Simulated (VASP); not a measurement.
# Hf4Si3O16 (a cell with a defect) (vacancy hop of Si): single point with PBE

Hf4Si3O16 (a cell with a defect) (vacancy hop of Si):

```
Hf Si O
1.0
     6.64534    0.00000    0.00000
     0.00000    6.64534    0.00000
     0.00000    0.00000    6.01432
Hf Si O
4 3 16
Direct
  0.97815 0.00050 0.04120
  0.48776 0.50066 0.45086
  0.05371 0.50054 0.18298
  0.48691 0.00057 0.75345
  0.55697 0.50049 0.93570
  0.49059 0.00055 0.26475
  0.98239 0.00061 0.51921
  0.95344 0.81220 0.35276
  0.46657 0.27613 0.86257
  0.19978 0.50063 0.49896
  0.66431 0.00049 0.08102
  0.28031 0.00029 0.14601
  0.69696 0.50026 0.69334
  0.95346 0.18900 0.35275
  0.46682 0.72484 0.86210
  0.35645 0.50083 0.13216
  0.80924 0.00072 0.71073
  0.03944 0.71884 0.95534
  0.52186 0.18639 0.43313
  0.03978 0.28216 0.95551
  0.52223 0.81485 0.43325
  0.19608 0.00052 0.64368
  0.71386 0.50046 0.15357
```

- Program: VASP 6.6.1
- Task: single point
- Functional: PBE
- Potentials or basis: VASP PAW PBE potentials, release 64 (Hf_pv, Si, O)
- Cutoff: 520 eV
- k mesh: 1 × 1 × 1
- Occupations: fermi-dirac, width 0.01 eV
- Spin: no spin polarisation

```json
{"Largest force": "0.214 eV/Å"}
```

Forces on the atoms (eV/Å):
```
Hf   0.027  0.000  0.028
Hf   0.003  0.000 -0.060
Hf   0.049 -0.001 -0.058
Hf  -0.011  0.000  0.014
Si  -0.022 -0.001  0.026
Si   0.017  0.000  0.002
Si   0.009  0.000  0.036
O    0.019 -0.071 -0.139
O    0.015 -0.171 -0.080
O    0.061 -0.001 -0.119
O    0.139  0.002 -0.119
O   -0.195  0.000 -0.088
O   -0.077  0.001 -0.129
O    0.020  0.070 -0.140
O    0.011  0.173 -0.079
O   -0.100 -0.001  0.148
O   -0.106 -0.001  0.114
O   -0.030  0.039  0.136
O   -0.025  0.140  0.105
O   -0.031 -0.037  0.134
O   -0.026 -0.142  0.104
O    0.176  0.000  0.078
O    0.078  0.001  0.087
```

Levels at points of the mesh, in eV from the Fermi level:
| k point | band 72 | band 73 | band 74 | band 75 | band 76 | band 77 | band 78 | band 79 | band 80 | band 81 |
| --- | --- | --- | --- | --- | --- | --- | --- | --- | --- | --- |
| (0.00, 0.00, 0.00) | -1.10 | -1.02 | -0.58 | -0.55 | -0.30 | 4.24 | 4.34 | 4.36 | 4.66 | 4.69 |

Run time: 39 s on 1 thread of AMD EPYC 7R43 64-Core Processor (Zen 3), on a shared host, peak memory 0.28 GiB.

Caveat: the k points lie up to 1.04 Å⁻¹ apart; the cell carries a net charge on a neutralising background, which shifts energy and pressure; the cell is charged against a uniform background, so pressure and absolute levels hang on convention; spin-orbit coupling is left out, which moves the levels of the heavy elements.
